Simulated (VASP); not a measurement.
**Ge2Sb2O: single point with PBE**

Crystal: Ge2Sb2O.

```
Ge Sb O
1.0
    -2.22900    2.22900    5.17238
     2.22900   -2.22900    5.17238
     2.22900    2.22900   -5.17238
Ge Sb O
2 2 1
Cartesian
  0.0000 2.2290 2.5862
  2.2290 0.0000 2.5862
  0.0000 0.0000 6.3974
  0.0000 0.0000 3.9473
  0.0000 0.0000 0.0000
```

The cell was generated, and may not be a known phase.

| Quantity | Value |
| --- | --- |
| Program | VASP 6.6.1 |
| Task | single point |
| Functional | PBE |
| Potentials or basis | VASP PAW PBE potentials, release 64 (Ge_d, Sb, O) |
| Cutoff | 520 eV |
| k mesh | 6 × 6 × 6 |
| Occupations | gaussian, width 0.1 eV |
| Spin | no spin polarisation |
| Dipole correction | no |
| Further INCAR settings | ALGO = Normal; EDIFF = 1e-06; NBANDS = 30 |

```yaml
Pressure: 16.5 GPa
Largest_force: 3.053 eV/Å
Band_gap_on_the_k_mesh: zero (bands 22 and 23 overlap by 1.31 eV)
```

Forces on the atoms (eV/Å):
```
Ge   0.000  0.000  0.000
Ge   0.000  0.000  0.000
Sb   0.000  0.000  3.053
Sb   0.000  0.000 -3.053
O    0.000  0.000  0.000
```

Stress tensor (GPa, compression positive):
```
13.15  0.00  0.00
 0.00 13.15  0.00
 0.00  0.00 23.16
```

Levels at points of the mesh, in eV from the Fermi level:
| k point | band 18 | band 19 | band 20 | band 21 | band 22 | band 23 | band 24 | band 25 | band 26 | band 27 |
| --- | --- | --- | --- | --- | --- | --- | --- | --- | --- | --- |
| (0.00, 0.00, 0.00) | -2.89 | -2.89 | -2.05 | -0.51 | -0.51 | 0.07 | 1.40 | 1.67 | 3.83 | 3.83 |
| (0.50, 0.00, 0.00) | -3.29 | -2.41 | -2.13 | -0.95 | -0.90 | 0.17 | 0.35 | 1.86 | 3.88 | 4.29 |
| (0.50, 0.50, 0.00) | -3.28 | -2.01 | -1.73 | -0.16 | 0.32 | 1.64 | 2.57 | 3.85 | 3.89 | 4.51 |
| (0.50, 0.50, 0.50) | -2.19 | -0.88 | -0.87 | -0.87 | -0.73 | -0.73 | -0.24 | 0.78 | 2.67 | 2.67 |

Wall time 5 min on 1 thread of Oxide Virtual Turin-like Processor, on a shared host, peak memory 0.34 GiB.

Caveat: the stress differs along the axes, from 13 to 23 GPa; spin-orbit coupling is left out, which moves the levels of the heavy elements; forces of over 1 eV/Å act on the atoms, so gaps and moduli don't describe the material at rest.
